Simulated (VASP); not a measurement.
# CrO2 (P4_2/mnm) in VASP: single point with PBEsol

Aim: the single point of CrO2 with PBEsol.

Program: VASP 6.6.1. These are calculated values, not measurements. Logs are shortened: lines on timing, memory, paths and dates and some standing lists are left out, and cuts for length are marked.

**1. The cell of the first run**

The structure is tetragonal, space group P4_2/mnm (No. 136). Conventional cell: a = 4.590 Å, b = 4.590 Å, c = 2.806 Å, α = 90.00°, β = 90.00°, γ = 90.00°. Within 2.5 Å of Cr (site symmetry mmm) lie 6 O at 1.89 to 1.98 Å. O (site symmetry m2m) has 3 Cr at 1.89 to 1.98 Å and 1 O at 2.53 Å within 2.6 Å.

**2. Single point, PBEsol, collinear spin, ferromagnetic start (biaxial strain in the a-b plane: +4.5 %, then relaxed in part)**

INCAR

```
  ALGO = Normal
  EDIFF = 1E-6
  ENCUT = 520
  GGA = PS
  ISIF = 2
  ISMEAR = 0
  ISPIN = 2
  LASPH = T
  LCHARG = F
  LMAXMIX = 4
  LORBIT = 11
  LREAL = F
  LWAVE = F
  MAGMOM = 1.87 1.87 0 0 0 0
  NBANDS = 37
  NELM = 150
  PREC = Accurate
  SIGMA = 0.1
```

KPOINTS

```
k-points
0
Gamma
  8 8 12
```

POSCAR

```
CrO2
1.0
    4.5898711814      0.0000000000      0.0000000000
    0.0000000000      4.5898711814      0.0000000000
    0.0000000000      0.0000000000      2.8058948844
Cr O
2 4
Direct
    0.0000000000      0.0000000000      0.5000000000
    0.5000000000      0.5000000000      0.0000000000
    0.1951216588      0.1951216588      0.0000000000
    0.3048783412      0.6951216588      0.5000000000
    0.8048783412      0.8048783412      0.0000000000
    0.6951216588      0.3048783412      0.5000000000
```

Potentials or basis: VASP PAW PBE potentials, release 64 (Cr_pv, O).

On the command line:

```
$ cat potpaw_PBE.64/Cr_pv/POTCAR potpaw_PBE.64/O/POTCAR > POTCAR
$ mpirun -np 1 vasp_std > vasp.out
```

OUTCAR:

```text
EDIFF = 1E-6
   ENCUT = 520
   GGA = PS
   ISIF = 2
   ISMEAR = 0
   ISPIN = 2
   LASPH = T
   LORBIT = 11
   LREAL = F
   NELM = 150
   PREC = Accurate

 ion  position               nearest neighbor table
   1  0.000  0.000  0.500-   3 1.89   5 1.89   3 1.89   5 1.89   4 1.98   6 1.98
   2  0.500  0.500  0.000-   4 1.89   6 1.89   4 1.89   6 1.89   5 1.98   3 1.98
   3  0.195  0.195  0.000-   1 1.89   1 1.89   2 1.98
   4  0.305  0.695  0.500-   2 1.89   2 1.89   1 1.98
   5  0.805  0.805  0.000-   1 1.89   1 1.89   2 1.98
   6  0.695  0.305  0.500-   2 1.89   2 1.89   1 1.98

  LATTYP: Found a simple tetragonal cell.
 ALAT       =     4.5898711814
 C/A-ratio  =     0.6113232319

  Lattice vectors:

 A1 = (   4.5898711814,   0.0000000000,   0.0000000000)
 A2 = (   0.0000000000,   4.5898711814,   0.0000000000)
 A3 = (   0.0000000000,   0.0000000000,   2.8058948844)

Analysis of symmetry for initial positions (statically):
=====================================================================
 Subroutine PRICEL returns:
 Original cell was already a primitive cell.

 Routine SETGRP: Setting up the symmetry group for a
 simple tetragonal supercell.

 Subroutine GETGRP returns: Found 16 space group operations
 (whereof  8 operations were pure point group operations)
 out of a pool of 16 trial point group operations.

The static configuration has the point symmetry D_2h.
 The point group associated with its full space group is D_4h.

Analysis of symmetry for dynamics (positions and initial velocities):
=====================================================================
 Subroutine PRICEL returns:
 Original cell was already a primitive cell.

 Routine SETGRP: Setting up the symmetry group for a
 simple tetragonal supercell.

 Subroutine GETGRP returns: Found 16 space group operations
 (whereof  8 operations were pure point group operations)
 out of a pool of 16 trial point group operations.

The dynamic configuration has the point symmetry D_2h.
 The point group associated with its full space group is D_4h.

Analysis of structural, dynamic, and magnetic symmetry:
=====================================================================
 Subroutine PRICEL returns:
 Original cell was already a primitive cell.

 Routine SETGRP: Setting up the symmetry group for a
 simple tetragonal supercell.

 Subroutine GETGRP returns: Found 16 space group operations
 (whereof  8 operations were pure point group operations)
 out of a pool of 16 trial point group operations.

The overall configuration has the point symmetry D_2h.
 The point group associated with its full space group is D_4h.

 Subroutine INISYM returns: Found 16 space group operations
 (whereof  8 operations are pure point group operations),
 and found     1 'primitive' translations

----------------------------------------------------------------------------------------

                                     Primitive cell

  volume of cell :      59.1116

  direct lattice vectors                    reciprocal lattice vectors
     4.589871181  0.000000000  0.000000000     0.217871038  0.000000000  0.000000000
     0.000000000  4.589871181  0.000000000     0.000000000  0.217871038  0.000000000
     0.000000000  0.000000000  2.805894884     0.000000000  0.000000000  0.356392538

  length of vectors
     4.589871181  4.589871181  2.805894884     0.217871038  0.217871038  0.356392538

  position of ions in fractional coordinates (direct lattice)
     0.000000000  0.000000000  0.500000000
     0.500000000  0.500000000  0.000000000
     0.195121659  0.195121659  0.000000000
     0.304878341  0.695121659  0.500000000
     0.804878341  0.804878341  0.000000000
     0.695121659  0.304878341  0.500000000

  ion indices of the primitive-cell ions
   primitive index   ion index
                 1           1
                 2           2
                 3           3
                 4           4
                 5           5
                 6           6

----------------------------------------------------------------------------------------

 KPOINTS: k-points

Automatic generation of k-mesh.
 Grid dimensions read from file:
[... 22 lines left out ...]
  0.000000  0.000000  0.000000      1.000000
  0.125000  0.000000  0.000000      4.000000
  0.250000  0.000000  0.000000      4.000000
  0.375000  0.000000  0.000000      4.000000
  0.500000  0.000000  0.000000      2.000000
  0.125000  0.125000  0.000000      4.000000
[... 16 lines left out ...]
  0.375000  0.125000  0.083333     16.000000
  0.500000  0.125000  0.083333      8.000000
 [... further k-points ...]
   k-points           NKPTS =    105   k-points in BZ     NKDIM =    105   number of bands    NBANDS=     37
   number of dos      NEDOS =    301   number of ions     NIONS =      6
   total plane-waves  NPLWV =  31104
   dimension x,y,z NGX =    36 NGY =   36 NGZ =   24
   dimension x,y,z NGXF=    72 NGYF=   72 NGZF=   48
   ions per type =               2   4
   NGX,Y,Z   is equivalent  to a cutoff of  13.04, 13.04, 14.22 a.u.
   NGXF,Y,Z  is equivalent  to a cutoff of  26.08, 26.08, 28.44 a.u.
 SYSTEM =  unknown system
   PREC   = accura    normal or accurate (medium, high low for compatibility)
   ISTART =      0    job   : 0-new  1-cont  2-samecut
   ICHARG =      2    charge: 1-file 2-atom 10-const
   ISPIN  =      2    spin polarized calculation?
   LNONCOLLINEAR =      F non collinear calculations
   LSORBIT =      F    spin-orbit coupling
   LASPH  =      T    aspherical Exc in radial PAW
   ENCUT  =  520.0 eV  38.22 Ry    6.18 a.u.   8.53  8.53  5.22*2*pi/ulx,y,z
   NELM   =    150;   NELMIN=  2; NELMDL= -5     # of ELM steps
   EDIFF  = 0.1E-05   stopping-criterion for ELM
   LREAL  =      F    real-space projection
[... 7 lines left out ...]
   TEBEG  =    0.0;   TEEND  =   0.0 temperature during run
   PSTRESS=    0.0 pullay stress
   NELECT =      48.0000    total number of electrons
   NUPDOWN=      -1.0000    fix difference up-down
   EMIN   =  10.00;   EMAX   =-10.00  energy-range for DOS
   EFERMI =   0.00;   METHOD = LEGACY
   ISMEAR =     0;   SIGMA  =   0.10  broadening in eV -4-tet -1-fermi 0-gaus
   EFERMI_NEDOS =   21; number of points for ismear=-14 and -15
   IALGO  =     38    algorithm
   IMIX   =      4    mixing-type and parameters
     AMIX     =   0.40;   BMIX     =  1.00
     AMIX_MAG =   1.60;   BMIX_MAG =  1.00
  volume/ion in A,a.u.               =       9.85        66.48
  Fermi-wavevector in a.u.,A,eV,Ry     =   1.527324  2.886223 31.738554  2.332718
  Thomas-Fermi vector in A             =   2.635236
   LORBIT       =     11    0 simple, 1 ext, 2 COOP (PROOUT), +10 PAW based schemes
   GGA     = PS    functional components
   LHFCALC =     F    Hartree Fock is set to
   AEXX    =    0.0000 exact exchange contribution
   IVDW    =     0    specifies the selected vdW correction
   LEPSILON=     F    determine dielectric tensor
   LRPA    =     F    only Hartree local field effects (RPA)
 spin polarized calculation
 Gauss-broadening in eV      SIGMA  =   0.10
  energy-cutoff  :      520.00
  volume of cell :       59.11
 maximum number of plane-waves:      1622
 NGX is ok and might be reduce to    36

 number of electron      48.0000018 magnetization       3.9996715

 Free energy of the ion-electron system (eV)
  ---------------------------------------------------
  ext. energy  EPLUGINS =         0.00000000
  ---------------------------------------------------
  free energy    TOTEN  =       -52.79060675 eV

  energy without entropy =      -52.78042146  energy(sigma->0) =      -52.78551410

 E-fermi :   5.1779     XC(G=0): -11.9623

 val. band max:        5.1565354232   @ k =   0.2500   0.1250   0.3333
 cond. band min:       5.1819341406   @ k =   0.1250   0.1250   0.2500
 fundamental gap:      0.0253987175
 Fermi energy:         5.1778675363

 spin component 1

 k-point     1 :       0.0000    0.0000    0.0000
  band No.  band energies     occupation
      1     -39.6369      1.00000
      2     -39.6369      1.00000
      3     -39.5334      1.00000
      4     -39.5334      1.00000
      5     -39.4101      1.00000
      6     -39.4009      1.00000
[... 925 lines left out ...]
     35      14.8645      0.00000
     36      14.8645      0.00000

 [... further k-points ...]

 spin component 2

 k-point     1 :       0.0000    0.0000    0.0000
  band No.  band energies     occupation
      1     -37.5838      1.00000
      2     -37.5838      1.00000
      3     -37.3818      1.00000
      4     -37.3818      1.00000
      5     -37.0998      1.00000
      6     -37.0888      1.00000
[... 925 lines left out ...]
     35      15.0420      0.00000
     36      15.0420      0.00000

 [... further k-points ...]

 [bands above 36 left out]

------------------------ aborting loop because EDIFF is reached ----------------------------------------

  FORCE on cell =-STRESS in cart. coord.  units (eV):
  Direction    XX          YY          ZZ          XY          YZ          ZX
  --------------------------------------------------------------------------------------
  -------------------------------------------------------------------------------------
  Total       -5.6604380     -5.6604380      0.1868538      0.0000000      0.0000000      0.0000000
  in kB     -153.4222076   -153.4222076      5.0645401      0.0000000      0.0000000      0.0000000
  external PRESSURE =    -100.5932917 kB  Pullay stress =       0.0000000 kB

 VOLUME and BASIS-vectors are now :
 -----------------------------------------------------------------------------
  energy-cutoff  :      520.00
  volume of cell :       59.11
      direct lattice vectors                 reciprocal lattice vectors
     4.589871181  0.000000000  0.000000000     0.217871038  0.000000000  0.000000000
     0.000000000  4.589871181  0.000000000     0.000000000  0.217871038  0.000000000
     0.000000000  0.000000000  2.805894884     0.000000000  0.000000000  0.356392538

 POSITION                                       TOTAL-FORCE (eV/Angst)
 -----------------------------------------------------------------------------------
      0.00000      0.00000      1.40295         0.000000     -0.000000     -0.000000
      2.29494      2.29494      0.00000         0.000000     -0.000000     -0.000000
      0.89558      0.89558      0.00000         0.023455      0.023455      0.000000
      1.39935      3.19052      1.40295        -0.023455      0.023455      0.000000
      3.69429      3.69429      0.00000        -0.023455     -0.023455     -0.000000
      3.19052      1.39935      1.40295         0.023455     -0.023455     -0.000000
 -----------------------------------------------------------------------------------
    total drift:                                0.000000      0.000000      0.000000

  FREE ENERGIE OF THE ION-ELECTRON SYSTEM (eV)
  ---------------------------------------------------
  free  energy   TOTEN  =       -52.7906067509 eV

  energy  without entropy=      -52.7804214564  energy(sigma->0) =      -52.78551410

 total charge

# of ion       s       p       d       tot
------------------------------------------
    1        0.352   6.457   4.032  10.841
    2        0.352   6.457   4.032  10.841
    3        1.566   3.427   0.000   4.993
    4        1.566   3.427   0.000   4.993
    5        1.566   3.427   0.000   4.993
    6        1.566   3.427   0.000   4.993
--------------------------------------------------
tot          6.967  26.622   8.064  41.654

 magnetization (x)

# of ion       s       p       d       tot
------------------------------------------
    1        0.019   0.027   2.032   2.077
    2        0.019   0.027   2.032   2.077
    3       -0.002  -0.067   0.000  -0.069
    4       -0.002  -0.067   0.000  -0.069
    5       -0.002  -0.067   0.000  -0.069
    6       -0.002  -0.067   0.000  -0.069
--------------------------------------------------
tot          0.027  -0.213   4.063   3.878
```

Wall time 12 min (1 thread of Intel Xeon 8259CL, shared host); peak memory 0.42 GiB.

What came out:

* Free energy: -52.7906 eV
* Pressure: -10.1 GPa
* Largest force: 0.033 eV/Å
* Band gap on the k mesh: zero (filled and empty bands overlap)
* Net moment: 4.00 μB per cell
* Site moments: Cr +2.08; O -0.07 μB
* Valence electrons inside the program's atomic spheres: Cr 10.84; O 4.99

Forces on the atoms (eV/Å):
```
Cr   0.000  0.000  0.000
Cr   0.000  0.000  0.000
O    0.023  0.023  0.000
O   -0.023  0.023  0.000
O   -0.023 -0.023  0.000
O    0.023 -0.023  0.000
```

Caveat: the cell differs from its parent crystal (biaxial strain in the a-b plane: +4.5 %, then relaxed in part); the stress differs along the axes, from -15 to 1 GPa; the PAW data sets were made with another functional, which shifts forces and pressure a little; semilocal functionals often make such compounds metallic where correlation or magnetic order opens a gap, which also shifts bond lengths; the run started ferromagnetic, and an antiferromagnetic order may lie lower in energy.

The gap in the log of VASP goes by the Fermi energy; the results here count the filled bands.